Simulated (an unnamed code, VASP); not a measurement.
## One calculation of MgSe, two programs

```xyz
2
Lattice="0.0000 2.9356 2.9356 2.9356 0.0000 2.9356 2.9356 2.9356 0.0000" Properties=species:S:1:pos:R:3 pbc="T T T"
Mg    0.0000    0.0000    0.0000
Se    1.4678    1.4678    1.4678
```

Alike in both runs: functional LDA; k mesh 8 × 8 × 8; occupations gaussian, width 0.02 eV; no spin polarisation.

The unnamed code relaxed the structure, and its values are those at the end. VASP's run is a single point on that final structure, the one shown.

|  | VASP | unnamed code |
| --- | --- | --- |
| version | VASP 6.6.1 | unnamed code |
| potentials or method | VASP PAW LDA potentials, release 64 (Mg, Se), cutoff 600 eV | scalar-relativistic, plane waves, PAW |
| valence electrons in the cell | 8 | 26 |

|  | VASP | unnamed code | unnamed code less VASP |
| --- | --- | --- | --- |
| gap on the k mesh at the Fermi level (eV) | 2.57 | 2.55 | -0.018 |
| least direct gap on the mesh (eV) | 2.57 | 2.55 | -0.018 |
| pressure (GPa) | -0.2 | 0.0 | +0.16 |

LDA's correlation is that of Perdew and Zunger in VASP and of Perdew and Wang (1992) in the unnamed code. VASP's potentials hold 8 valence electrons a cell and the unnamed code's 26, so a difference there can come from the potentials and not from the codes.

Time and hardware:

- unnamed code: 2.2 s of wall time on 4 threads of an Intel Xeon 6975P-C (Granite Rapids), started by `dft run input.yaml --threads 4 --pin off --max-ram 12288MiB --backend cpu --events-out ev --progress --plain --runs-dir out`.

Each time is that of a single run on a host shared with other jobs, which can slow it. The unnamed code's time covers its whole relaxation, of 4 steps. The unnamed code was a development build. These times show the scale of the cost.
